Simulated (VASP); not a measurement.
Here is a VASP 6.6.1 calculation.

File INCAR:

```
SYSTEM = CoSn3
ALGO = Fast
EDIFF = 1E-6
EDIFFG = -0.01
ENCUT = 600
GGA = PS
IBRION = 2
ISIF = 3
ISMEAR = 0
LASPH = .TRUE.
LCHARG = .FALSE.
LREAL = .FALSE.
LWAVE = .FALSE.
NELM = 100
NSW = 80
PREC = Accurate
SIGMA = 0.1
```

File KPOINTS:

```
k-points
0
G
  10 10 10
  0 0 0
```

File POSCAR:

```
CoSn3
1.0
    4.3976643260      0.0000000000      0.0000000000
    0.0000000000      4.3976643260      0.0000000000
    0.0000000000      0.0000000000      4.3976643260
Sn Co
3 1
Direct
    0.0000000000      0.5000000000      0.5000000000
    0.5000000000      0.0000000000      0.5000000000
    0.5000000000      0.5000000000      0.0000000000
    0.0000000000      0.0000000000      0.0000000000
```

Potentials or basis: VASP PAW PBE potentials, release 64 (Sn_d, Co).

The run is started by

```bash
$ cat potpaw_PBE.64/Sn_d/POTCAR potpaw_PBE.64/Co/POTCAR > POTCAR
$ mpirun -np 1 vasp_std > vasp.out
```

What does it give for the relaxed volume?

20.88 Å³/atom.

What does it give for the relaxed cell?

a = 4.371 Å, b = 4.371 Å, c = 4.371 Å, α = 90.00°, β = 90.00°, γ = 90.00°.

Estimate the band gap on the k mesh.

zero (an odd number of electrons rules out a gap without spin polarisation).

The path:
| step | energy change (eV) | largest force (eV/Å) | pressure (GPa) | volume (Å³) |
| --- | --- | --- | --- | --- |
| 1 | 0.0000 | 0.0000 | -1.17 | 85.05 |
| 2 | -0.0058 | 0.0000 | 0.43 | 83.15 |
| 3 | -0.0063 | 0.0000 | 0.04 | 83.52 |

Caveat: the PAW data sets were made with another functional, which shifts forces and pressure a little; spin-orbit coupling is left out, which moves the levels of the heavy elements; the run has no spin polarisation. Spin polarisation is off, so any magnetic state and its effect on volume and gap are missing.

Time and hardware: the PBEsol cell relaxation behind this (4 atoms in its input) took 2.6 min on one MPI rank of Intel Xeon 6975P-C (Granite Rapids). The host was shared with other jobs.
